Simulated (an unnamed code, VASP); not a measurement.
# MgF2: VASP beside the unnamed code

```
Mg F
1.0
     4.52958    0.00000    0.00000
     0.00000    4.52958    0.00000
     0.00000    0.00000    3.08792
Mg F
2 4
Direct
  0.00000 0.00000 0.00000
  0.50000 0.50000 0.50000
  0.30346 0.30346 0.00000
  0.19654 0.80346 0.50000
  0.80346 0.19654 0.50000
  0.69654 0.69654 0.00000
```

Change from the starting cell: epitaxial_xy strain -2.0%.

Alike in both runs: task single point; functional r2SCAN; k mesh 6 × 6 × 8; no spin polarisation.

```csv
,VASP,unnamed code
version,VASP 6.6.1,unnamed code
potentials or method,"VASP PAW PBE potentials, release 64 (Mg, F)","plane waves, PAW"
plane-wave cutoff (eV),660,500
occupations,"gaussian, width 0.01 eV",fixed
valence electrons in the cell,32,48
```

The unnamed code gave:

```
gap on the k mesh at the Fermi level (eV)                     : 8.21
pressure (GPa)                                                : 2.8
traceless stress, the component that is largest in VASP (GPa) : -2.83
rms of the force components (eV/Å)                            : 0.000
```

Q: Estimate VASP's values.

A: gap on the k mesh at the Fermi level (eV): 8.18; pressure (GPa): 1.3; traceless stress, the component that is largest in VASP (GPa): -2.98; rms of the force components (eV/Å): 0.004.

VASP's potentials were made for PBE, not for r2SCAN. Atom by atom the forces differ by 0.004 eV/Å (rms over components). VASP's potentials hold 32 valence electrons a cell and the unnamed code's 48, so a difference there can come from the potentials and not from the codes.

Cost of the runs:

- unnamed code: 5.5 s of wall time on 2 threads of an AMD EPYC 7R13 (Zen 3), started by `dft run input.yaml --threads 2 --pin off --max-ram 29491MiB --backend cpu --events-out ev --progress --plain --runs-dir out`.

Each time is that of a single run on a host shared with other jobs, which can slow it. A time includes anything else that the run computed. The unnamed code was a development build.
